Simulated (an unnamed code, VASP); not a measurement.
## One calculation of GaP, two programs

```xyz
2
Lattice="0.1059 2.7223 2.7223 2.7223 0.1059 2.7223 2.7223 2.7223 0.1059" Properties=species:S:1:pos:R:3 pbc="T T T"
Ga    0.0159    0.0159    0.0159
P     1.3717    1.3717    1.3717
```

Change from the starting cell: epitaxial_111 strain -4.0%.

Alike in both runs: task single point; functional r2SCAN; k mesh 8 × 8 × 8; occupations fermi-dirac, width 0.02 eV; non-collinear spin, spin-orbit coupling.

|  | VASP | unnamed code |
| --- | --- | --- |
| version | VASP 6.6.1 | unnamed code |
| potentials or method | VASP PAW PBE potentials, release 64 (Ga_d, P) | plane waves, PAW |
| plane-wave cutoff (eV) | 520 | 500 |
| valence electrons in the cell | 18 | 18 |

```tsv
	VASP	unnamed code	unnamed code less VASP
pressure (GPa)	6.3	6.4	+0.08
traceless stress, the component that is largest in VASP (GPa)	-3.21	-3.20	+0.007
```

VASP's potentials were made for PBE, not for r2SCAN.

How long it took:

- unnamed code: 9.1 s of wall time on 1 NVIDIA H100 GPU, with 2 threads of an AMD EPYC 7R13 (Zen 3).

Each time is that of a single run on a shared host, so it is rough. A run may also have computed things that aren't shown. The unnamed code was a development build.
